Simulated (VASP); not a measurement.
**Al2Cu: single point with PBEsol**

The system is Al2Cu.

```
CELL_PARAMETERS angstrom
4.87705 0.00000 0.00000
1.19478 4.72844 0.00000
-2.38957 -1.86088 3.75968
ATOMIC_POSITIONS crystal
Al 0.50000 0.81864 0.65932
Al 0.18136 0.50000 0.84068
Al 0.50000 0.18136 0.34068
Al 0.81864 0.50000 0.15932
Cu 0.00000 0.00000 0.75000
Cu 0.00000 0.00000 0.25000
```

```json
{"Program": "VASP 6.6.1", "Task": "single point", "Functional": "PBEsol", "Potentials or basis": "VASP PAW PBE potentials, release 64 (Al, Cu)", "Cutoff": "520 eV", "k mesh": "7 × 7 × 9", "Occupations": "gaussian, width 0.1 eV", "Spin": "no spin polarisation"}
```

| Property | Result |
| --- | --- |
| Pressure | 0.3 GPa |
| Largest force | 0.019 eV/Å |
| Band gap on the k mesh | zero (bands 17 and 18 overlap by 3.56 eV) |

Forces in eV/Å, atoms in the order of the input:
```
Al  -0.005 -0.018  0.002
Al   0.019  0.000 -0.002
Al   0.005  0.018 -0.002
Al  -0.019  0.000  0.002
Cu   0.000  0.001  0.000
Cu   0.000 -0.001  0.000
```

Stress tensor (GPa, compression positive):
```
-0.30 -0.42  0.25
-0.42 -0.09  0.20
 0.25  0.20  1.28
```

Levels at points of the mesh, in eV from the Fermi level:
```csv
k point,band 14,band 15,band 16,band 17,band 18,band 19,band 20,band 21
"(0.00, 0.00, 0.00)",-2.02,-1.48,-1.30,-1.30,-0.90,-0.27,0.03,1.48
```

It took 13 min on 1 thread of AMD EPYC (Zen 3) (shared host), peak memory 0.48 GiB.

Caveat: the PAW data sets were made with another functional, which shifts forces and pressure a little.
